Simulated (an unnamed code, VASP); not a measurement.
One calculation of TiH, two programs

```
CELL_PARAMETERS angstrom
2.94749 0.00000 0.00000
0.00000 2.94749 0.00000
0.00000 0.00000 4.56814
ATOMIC_POSITIONS crystal
Ti 0.53081 0.01817 0.47372
Ti 0.99621 0.51313 0.01590
H 0.00893 0.97679 0.25128
H 0.00584 0.99690 0.73355
```

Alike in both runs: task single point; functional PBEsol; k mesh 5 × 5 × 4; occupations methfessel-paxton of order 1, width 0.1 eV; no spin polarisation.

|  | VASP | unnamed code |
| --- | --- | --- |
| version | VASP 6.6.1 | unnamed code |
| potentials or method | VASP PAW PBE potentials, release 64 (Ti_sv, H), cutoff 500 eV | plane waves, PAW |
| valence electrons in the cell | 26 | 26 |

```csv
,VASP,unnamed code,unnamed code less VASP
pressure (GPa),-1.5,-1.3,+0.16
"traceless stress, the component that is largest in VASP (GPa)",2.57,2.57,-0.005
rms of the force components (eV/Å),0.684,0.684,+0.0003
```

VASP's potentials were made for PBE, not for PBEsol. Atom by atom the forces differ by 0.001 eV/Å (rms over components). The unnamed code's warnings: stress scf threshold loose.

The k mesh is coarse, so the values compare programs but aren't converged.
